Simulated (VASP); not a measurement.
# NaF (P6_3/mmc) in VASP: settings compared, part 2 of 3

VASP 6.6.1. Earlier steps stand in the parts before.

### Step 4. Relaxation of cell and atoms, PBEsol

This run uses another cell than the first one, of 15.65 Å³/atom.

INCAR reads:

```
SYSTEM = NaF
PREC = Accurate
ENCUT = 600
EDIFF = 1E-6
ISMEAR = -1
SIGMA = 0.02
LREAL = .False.
LASPH = .True.
NELM = 100
ALGO = Normal
ISIF = 3
LWAVE = .False.
LCHARG = .False.
GGA = PS
IBRION = 2
NSW = 80
EDIFFG = -0.005
```

KPOINTS reads:

```
Automatic mesh
0
Gamma
  6 6 6
  0 0 0
```

POSCAR reads:

```
NaF
1.0
    3.9405010189      0.0000000000      0.0000000000
   -1.9702505094      3.4125739860      0.0000000000
    0.0000000000      0.0000000000      4.6563376348
Na F
2 2
Direct
    0.3333333333      0.6666666667      0.2500000000
    0.6666666667      0.3333333333      0.7500000000
    0.6666666667      0.3333333333      0.2500000000
    0.3333333333      0.6666666667      0.7500000000
```

Potentials or basis: VASP PAW PBE potentials, release 64 (Na_pv, F).

Run with:

```sh
cat potpaw_PBE.64/Na_pv/POTCAR potpaw_PBE.64/F/POTCAR > POTCAR
mpirun -np 1 vasp_std > vasp.out
```

OUTCAR:

```text
SYSTEM = NaF
   PREC = Accurate
   ENCUT = 600
   EDIFF = 1E-6
   ISMEAR = -1
   LREAL = .False.
   LASPH = .True.
   NELM = 100
   ISIF = 3
   GGA = PS
   IBRION = 2
   NSW = 80
   EDIFFG = -0.005

 ion  position               nearest neighbor table
   1  0.333  0.667  0.250-   3 2.28   3 2.28   3 2.28   4 2.33   4 2.33
   2  0.667  0.333  0.750-   4 2.28   4 2.28   4 2.28   3 2.33   3 2.33
   3  0.667  0.333  0.250-   1 2.28   1 2.28   1 2.28   2 2.33   2 2.33
   4  0.333  0.667  0.750-   2 2.28   2 2.28   2 2.28   1 2.33   1 2.33

  LATTYP: Found a hexagonal cell.
 ALAT       =     3.9405010189
 C/A-ratio  =     1.1816613198

  Lattice vectors:

 A1 = (   3.9405010189,   0.0000000000,   0.0000000000)
 A2 = (  -1.9702505094,   3.4125739860,   0.0000000000)
 A3 = (   0.0000000000,   0.0000000000,   4.6563376348)

Analysis of symmetry for initial positions (statically):
=====================================================================
 Subroutine PRICEL returns:
 Original cell was already a primitive cell.

 Routine SETGRP: Setting up the symmetry group for a
 hexagonal supercell.

 Subroutine GETGRP returns: Found 24 space group operations
 (whereof 12 operations were pure point group operations)
 out of a pool of 24 trial point group operations.

The static configuration has the point symmetry D_3d.
 The point group associated with its full space group is D_6h.

Analysis of symmetry for dynamics (positions and initial velocities):
=====================================================================
 Subroutine PRICEL returns:
 Original cell was already a primitive cell.

 Routine SETGRP: Setting up the symmetry group for a
 hexagonal supercell.

 Subroutine GETGRP returns: Found 24 space group operations
 (whereof 12 operations were pure point group operations)
 out of a pool of 24 trial point group operations.

The dynamic configuration has the point symmetry D_3d.
 The point group associated with its full space group is D_6h.

 Subroutine INISYM returns: Found 24 space group operations
 (whereof 12 operations are pure point group operations),
 and found     1 'primitive' translations

----------------------------------------------------------------------------------------

                                     Primitive cell

  volume of cell :      62.6149

  direct lattice vectors                    reciprocal lattice vectors
     3.940501019  0.000000000  0.000000000     0.253774836  0.146516970  0.000000000
    -1.970250509  3.412573986  0.000000000     0.000000000  0.293033940  0.000000000
     0.000000000  0.000000000  4.656337635     0.000000000  0.000000000  0.214761059

  length of vectors
     3.940501019  3.940501019  4.656337635     0.293033940  0.293033940  0.214761059

  position of ions in fractional coordinates (direct lattice)
     0.333333333  0.666666667  0.250000000
     0.666666667  0.333333333  0.750000000
     0.666666667  0.333333333  0.250000000
     0.333333333  0.666666667  0.750000000

  ion indices of the primitive-cell ions
   primitive index   ion index
[... 28 lines left out ...]

 Found     28 irreducible k-points:

 Following reciprocal coordinates:
            Coordinates               Weight
  0.000000  0.000000  0.000000      1.000000
  0.166667 -0.000000  0.000000      6.000000
  0.333333  0.000000  0.000000      6.000000
  0.500000  0.000000  0.000000      3.000000
  0.166667  0.166667  0.000000      6.000000
  0.333333  0.166667  0.000000     12.000000
[... 16 lines left out ...]
  0.166667 -0.000000  0.500000      6.000000
  0.333333  0.000000  0.500000      6.000000
 [... further k-points ...]
   k-points           NKPTS =     28   k-points in BZ     NKDIM =     28   number of bands    NBANDS=     18
   number of dos      NEDOS =    301   number of ions     NIONS =      4
   total plane-waves  NPLWV =  40960
   dimension x,y,z NGX =    32 NGY =   32 NGZ =   40
   dimension x,y,z NGXF=    64 NGYF=   64 NGZF=   80
   ions per type =               2   2
   NGX,Y,Z   is equivalent  to a cutoff of  13.50, 13.50, 14.28 a.u.
   NGXF,Y,Z  is equivalent  to a cutoff of  27.00, 27.00, 28.56 a.u.
 SYSTEM =  NaF
   PREC   = accura    normal or accurate (medium, high low for compatibility)
   ISTART =      0    job   : 0-new  1-cont  2-samecut
   ICHARG =      2    charge: 1-file 2-atom 10-const
   ISPIN  =      1    spin polarized calculation?
   LNONCOLLINEAR =      F non collinear calculations
   LSORBIT =      F    spin-orbit coupling
   LASPH  =      T    aspherical Exc in radial PAW
   ENCUT  =  600.0 eV  44.10 Ry    6.64 a.u.   7.87  7.87  9.30*2*pi/ulx,y,z
   NELM   =    100;   NELMIN=  2; NELMDL= -5     # of ELM steps
   EDIFF  = 0.1E-05   stopping-criterion for ELM
   LREAL  =      F    real-space projection
   EDIFFG = -.5E-02   stopping-criterion for IOM
   NSW    =     80    number of steps for IOM
   IBRION =      2    ionic relax: 0-MD 1-quasi-New 2-CG
   NFREE  =      1    steps in history (QN), initial steepest desc. (CG)
   ISIF   =      3    stress and relaxation
   ISYM   =      2    0-nonsym 1-usesym 2-fastsym
   POTIM  = 0.5000    time-step for ionic-motion
   TEBEG  =    0.0;   TEEND  =   0.0 temperature during run
   PSTRESS=    0.0 pullay stress
   NELECT =      28.0000    total number of electrons
   NUPDOWN=      -1.0000    fix difference up-down
   EMIN   =  10.00;   EMAX   =-10.00  energy-range for DOS
   EFERMI =   0.00;   METHOD = LEGACY
   ISMEAR =    -1;   SIGMA  =   0.02  broadening in eV -4-tet -1-fermi 0-gaus
   EFERMI_NEDOS =   21; number of points for ismear=-14 and -15
   IALGO  =     38    algorithm
   IMIX   =      4    mixing-type and parameters
     AMIX     =   0.40;   BMIX     =  1.00
     AMIX_MAG =   1.60;   BMIX_MAG =  1.00
  volume/ion in A,a.u.               =      15.65       105.64
  Fermi-wavevector in a.u.,A,eV,Ry     =   1.251896  2.365740 21.323637  1.567243
  Thomas-Fermi vector in A             =   2.385822
   LORBIT       =      0    0 simple, 1 ext, 2 COOP (PROOUT), +10 PAW based schemes
   GGA     = PS    functional components
   LHFCALC =     F    Hartree Fock is set to
   AEXX    =    0.0000 exact exchange contribution
   IVDW    =     0    specifies the selected vdW correction
   LEPSILON=     F    determine dielectric tensor
   LRPA    =     F    only Hartree local field effects (RPA)
 conjugate gradient relaxation of ions
 non-spin polarized calculation
  energy-cutoff  :      600.00
  volume of cell :       62.61
 maximum number of plane-waves:      2104
 NGX is ok and might be reduce to    32

--------------------------------------- Ionic step        1  -------------------------------------------

 number of electron      27.9999994 magnetization

 Free energy of the ion-electron system (eV)
  ---------------------------------------------------
  ext. energy  EPLUGINS =         0.00000000
  ---------------------------------------------------
  free energy    TOTEN  =       -17.34562107 eV

  energy without entropy =      -17.34562107  energy(sigma->0) =      -17.34562107

------------------------ aborting loop because EDIFF is reached ----------------------------------------

  FORCE on cell =-STRESS in cart. coord.  units (eV):
  Direction    XX          YY          ZZ          XY          YZ          ZX
  --------------------------------------------------------------------------------------
  -------------------------------------------------------------------------------------
  Total       -0.5416493     -0.5416493     -0.6991806     -0.0000000      0.0000000      0.0000000
  in kB      -13.8596017    -13.8596017    -17.8904790     -0.0000000      0.0000000      0.0000000
  external PRESSURE =     -15.2032275 kB  Pullay stress =       0.0000000 kB
[... 291 lines left out ...]
--------------------------------------- Ionic step        9  -------------------------------------------

 number of electron      28.0000014 magnetization

 Free energy of the ion-electron system (eV)
  ---------------------------------------------------
  ext. energy  EPLUGINS =         0.00000000
  ---------------------------------------------------
  free energy    TOTEN  =       -17.35864755 eV

  energy without entropy =      -17.35864755  energy(sigma->0) =      -17.35864755

 E-fermi :  -2.5160     XC(G=0):  -8.1970

 val. band max:       -2.9304290562   @ k =   0.0000   0.0000   0.0000
 cond. band min:       2.6320349928   @ k =   0.0000   0.0000   0.0000
 fundamental gap:      5.5624640491
 Fermi energy:        -2.5160012709

 k-point     1 :       0.0000    0.0000    0.0000
  band No.  band energies     occupation
      1     -21.9155      2.00000
      2     -21.9066      2.00000
      3     -21.8703      2.00000
      4     -21.8703      2.00000
      5     -21.8212      2.00000
      6     -21.8212      2.00000
[... 481 lines left out ...]
      5     -21.8032      2.00000
      6     -21.8032      2.00000
[... 10 lines left out ...]
     17      10.2790      0.00000
     18      10.2790      0.00000

 [... further k-points ...]
[... 5 lines left out ...]
  --------------------------------------------------------------------------------------
  -------------------------------------------------------------------------------------
  Total       -0.0097809     -0.0097809      0.0067984     -0.0000000      0.0000000      0.0000000
  in kB       -0.2611862     -0.2611862      0.1815443     -0.0000000      0.0000000      0.0000000
  external PRESSURE =      -0.1136094 kB  Pullay stress =       0.0000000 kB
[... 19 lines left out ...]
  FREE ENERGIE OF THE ION-ELECTRON SYSTEM (eV)
  ---------------------------------------------------
  free  energy   TOTEN  =       -17.3586475470 eV

  energy  without entropy=      -17.3586475470  energy(sigma->0) =      -17.35864755

 reached required accuracy - stopping structural energy minimisation
```

OSZICAR:

```text
N       E                     dE             d eps       ncg     rms          rms(c)
DAV:   1     0.331921536533E+03    0.33192E+03   -0.16983E+04  1008   0.201E+03
DAV:   2     0.951866109918E+01   -0.32240E+03   -0.31246E+03  1264   0.494E+02
DAV:   3    -0.185792197703E+02   -0.28098E+02   -0.28032E+02  1072   0.155E+02
[... 70 lines left out ...]
DAV:   1    -0.173588947610E+02   -0.26124E-03   -0.60325E-03  1138   0.106E+00    0.123E-01
DAV:   2    -0.173586727024E+02    0.22206E-03   -0.10190E-03  1262   0.293E-01    0.360E-02
DAV:   3    -0.173586552861E+02    0.17416E-04   -0.35255E-05  1098   0.123E-01    0.185E-02
DAV:   4    -0.173586477498E+02    0.75363E-05   -0.70726E-06  1102   0.773E-02    0.252E-03
DAV:   5    -0.173586475470E+02    0.20271E-06   -0.20006E-06   728   0.242E-02
   9 F= -.17358648E+02 E0= -.17358648E+02  d E =-.141693E-04
```

CONTCAR:

```text
NaF
   1.00000000000000
     3.8893475244266136   -0.0000000000007499    0.0000000000000000
    -1.9446737621646053    3.3682737602943047   -0.0000000000000000
     0.0000000000000000   -0.0000000000000000    4.5798685430868566
  Na              F
     2     2
Direct
     0.3333333332999970    0.6666666667000030    0.2500000000000000
     0.6666666667000030    0.3333333332999970    0.7500000000000000
     0.6666666667000030    0.3333333332999970    0.2500000000000000
     0.3333333332999970    0.6666666667000030    0.7500000000000000

  0.00000000E+00  0.00000000E+00  0.00000000E+00
  0.00000000E+00  0.00000000E+00  0.00000000E+00
  0.00000000E+00  0.00000000E+00  0.00000000E+00
  0.00000000E+00  0.00000000E+00  0.00000000E+00
```

Run time: 1.9 min. Hardware: 1 thread of Intel Xeon Platinum 8488C (Sapphire Rapids), shared host; peak memory 0.2 GiB.

Results:

| Property | Result |
| --- | --- |
| Free energy | -17.3586 eV |
| Relaxed volume | 15.00 Å³/atom |
| Relaxed cell | a = 3.889 Å, b = 3.889 Å, c = 4.580 Å, α = 90.00°, β = 90.00°, γ = 120.00° |
| Space group after relaxing (to 0.1 Å) | P6_3/mmc (No. 194) |
| Energy gained by relaxing | 3.3 meV/atom |
| Ionic steps | 9 |
| Pressure after relaxing | 0.0 GPa |
| Band gap on the k mesh | 5.56 eV |

Step by step:
```
step  energy change (eV)  largest force (eV/Å)  pressure (GPa)  volume (Å³)
   1              0.0000                0.0000           -1.52        62.61
   2             -0.0098                0.0000           -0.72        61.28
   3             -0.0126                0.0000           -0.26        60.48
   4             -0.0104                0.0000            0.84        58.91
   5             -0.0130                0.0000           -0.11        60.10
   6             -0.0130                0.0000            0.10        59.89
   7             -0.0130                0.0000           -0.04        59.99
   8             -0.0130                0.0000            0.06        59.94
   9             -0.0130                0.0000           -0.01        60.00
```

Final structure:
```cif
data_structure
_symmetry_space_group_name_H-M 'P 1'
_symmetry_Int_Tables_number 1
_cell_length_a 3.8893
_cell_length_b 3.8893
_cell_length_c 4.5799
_cell_angle_alpha 90.000
_cell_angle_beta 90.000
_cell_angle_gamma 120.000
_cell_volume 60.00
loop_
_atom_site_label
_atom_site_type_symbol
_atom_site_fract_x
_atom_site_fract_y
_atom_site_fract_z
_atom_site_occupancy
Na1 Na 0.33333 0.66667 0.25000 1
Na2 Na 0.66667 0.33333 0.75000 1
F1 F 0.66667 0.33333 0.25000 1
F2 F 0.33333 0.66667 0.75000 1
```

Levels at points of the mesh, in eV from the valence-band top:
| k point | band 11 | band 12 | band 13 | band 14 | band 15 | band 16 | band 17 | band 18 |
| --- | --- | --- | --- | --- | --- | --- | --- | --- |
| (0.00, 0.00, 0.00) | -0.59 | -0.29 | -0.29 | 0.00 | 5.56 | 12.74 | 12.74 | 15.37 |
| (0.50, 0.00, 0.00) | -0.71 | -0.61 | -0.36 | -0.17 | 8.70 | 10.23 | 12.71 | 14.92 |
| (0.00, 0.00, 0.50) | -0.45 | -0.45 | -0.45 | -0.45 | 7.85 | 7.85 | 16.27 | 16.27 |
| (0.50, 0.00, 0.50) | -0.47 | -0.47 | -0.26 | -0.26 | 9.75 | 9.75 | 12.25 | 12.25 |

Caveat: the PAW data sets were made with another functional, which shifts forces and pressure a little. A k mesh can miss the band edges.

### Step 5. Relaxation of cell and atoms, LDA

This run uses another cell than the first one, of 15.65 Å³/atom.

INCAR reads:

```
PREC = Accurate
ENCUT = 600
EDIFF = 1E-6
ISMEAR = -1
SIGMA = 0.02
LREAL = False
LASPH = True
NELM = 80
ALGO = Normal
ISIF = 3
LWAVE = False
LCHARG = False
IBRION = 2
NSW = 80
EDIFFG = -0.005
```

KPOINTS reads:

```
Automatic mesh
0
Gamma
  6 6 6
```

POSCAR is that of step 4.

Potentials or basis: VASP PAW LDA potentials, release 64 (Na_pv, F).

Run with:

```sh
cat potpaw_LDA.64/Na_pv/POTCAR potpaw_LDA.64/F/POTCAR > POTCAR
mpirun -np 1 vasp_std > vasp.out
```

Wall time 98 s (1 thread of Intel Xeon Platinum 8488C (Sapphire Rapids), shared host); peak memory 0.17 GiB.

Results (log left out):

| Item | Value |
| --- | --- |
| Free energy | -18.4091 eV |
| Relaxed volume | 13.84 Å³/atom |
| Relaxed cell | a = 3.787 Å, b = 3.787 Å, c = 4.456 Å, α = 90.00°, β = 90.00°, γ = 120.00° |
| Space group after relaxing (to 0.1 Å) | P6_3/mmc (No. 194) |
| Energy gained by relaxing | 29.3 meV/atom |
| Ionic steps | 7 |
| Pressure after relaxing | 0.0 GPa |
| Band gap on the k mesh | 5.57 eV |

The path:
```
step  energy change (eV)  largest force (eV/Å)  pressure (GPa)  volume (Å³)
   1              0.0000                0.0000           -4.53        62.61
   2             -0.0890                0.0000           -2.57        58.69
   3             -0.1168                0.0000           -0.07        55.40
   4             -0.1168                0.0000            0.11        55.26
   5             -0.1170                0.0000            0.01        55.35
   6             -0.1170                0.0000           -0.09        55.41
   7             -0.1171                0.0000           -0.01        55.35
```

Final structure:
```
CELL_PARAMETERS angstrom
3.78713 0.00000 0.00000
-1.89356 3.27975 0.00000
0.00000 0.00000 4.45627
ATOMIC_POSITIONS crystal
Na 0.33333 0.66667 0.25000
Na 0.66667 0.33333 0.75000
F 0.66667 0.33333 0.25000
F 0.33333 0.66667 0.75000
```

Levels at points of the mesh, in eV from the valence-band top:
```
           k point  band 10  band 11  band 12  band 13  band 14  band 15  band 16  band 17  band 18
(0.00, 0.00, 0.00)    -0.68    -0.68    -0.34    -0.34     0.00     5.57    13.04    13.05    15.61
(0.50, 0.00, 0.00)    -0.84    -0.79    -0.70    -0.41    -0.19     8.71    10.62    12.75    15.42
(0.00, 0.00, 0.50)    -0.95    -0.52    -0.52    -0.52    -0.52     7.96     7.96    16.55    16.55
(0.50, 0.00, 0.50)    -1.47    -0.54    -0.54    -0.31    -0.31     9.77     9.77    12.71    12.71
```

A k mesh can miss the band edges.

(Part 2 of 3 ends here.)
